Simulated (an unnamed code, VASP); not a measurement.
**WS2: VASP beside the unnamed code**

Contents of INCAR:

```
SYSTEM = WS2
  PREC = Accurate
  ENCUT = 520
  EDIFF = 1E-6
  ISMEAR = 0
  SIGMA = 0.05
  LREAL = .False.
  LASPH = .True.
  NELM = 100
  ALGO = Normal
  ISIF = 2
  LWAVE = .False.
  LCHARG = .False.
  GGA = PS
  IVDW = 12
  NBANDS = 20
```

The input KPOINTS:

```
Automatic mesh
0
Gamma
  12 12 12
  0 0 0
```

File POSCAR:

```
WS2
1.0
    1.5369000000      0.8873296287      6.6839666667
   -1.5369000000      0.8873296287      6.6839666667
    0.0000000000     -1.7746592574      6.6839666667
W S
1 2
Direct
    0.9993605138      0.9993605138      0.9993605138
    0.7554704513      0.7554704513      0.7554704513
    0.5764690349      0.5764690349      0.5764690349
```

Input for the unnamed code:

```yaml
crystal:
  lattice:
    - [1.5369, 0.8873296287, 6.6839666667]
    - [-1.5369, 0.8873296287, 6.6839666667]
    - [0.0, -1.7746592574, 6.6839666667]
  atoms:
    - { symbol: W, position: [0.9993605138, 0.9993605138, 0.9993605138] }
    - { symbol: S, position: [0.7554704513, 0.7554704513, 0.7554704513] }
    - { symbol: S, position: [0.5764690349, 0.5764690349, 0.5764690349] }
basis:
  ecutwfc: 420
kpoints:
  mp_grid: { grid: [12, 12, 12] }
hamiltonian:
  xc: pbesol
  pseudopotentials: { kind: paw, paw: { folder: soft_1 } }
  dispersion: d3bj
scf:
  occupations: { method: gaussian, width: 0.05 }
output:
  forces: true
  stress: true
  eigenvalues: true
```

Alike in both runs: task single point; functional PBEsol; dispersion D3(BJ); k mesh 12 × 12 × 12; occupations gaussian, width 0.05 eV; no spin polarisation.

|  | VASP | unnamed code |
| --- | --- | --- |
| version | VASP 6.6.1 | unnamed code |
| potentials or method | VASP PAW PBE potentials, release 64 (W_sv, S) | scalar-relativistic, plane waves, PAW |
| plane-wave cutoff (eV) | 520 | 420 |
| valence electrons in the cell | 26 | 26 |

```csv
,VASP,unnamed code,unnamed code less VASP
gap on the k mesh at the Fermi level (eV),0.81,0.80,-0.003
least direct gap on the mesh (eV),1.47,1.46,-0.004
pressure (GPa),-16.4,-16.5,-0.08
"traceless stress, the component that is largest in VASP (GPa)",-20.05,-20.05,+0.006
rms of the force components (eV/Å),1.473,1.479,+0.0056
```

VASP's potentials were made for PBE, not for PBEsol, and the unnamed code warns of the same on its side. Atom by atom the forces differ by 0.006 eV/Å (rms over components).

Spin-orbit coupling is off throughout.

Run times:

- unnamed code: 38 s of wall time on 1 thread of an Arm Neoverse N1, started by `dft run input.yaml --threads 1 --pin off --max-ram 2048MiB --backend cpu --events-out ev --progress --plain --runs-dir out`.

Each run was timed once on a shared host, so it is rough. A time includes anything else that the run computed. The unnamed code was a development build.
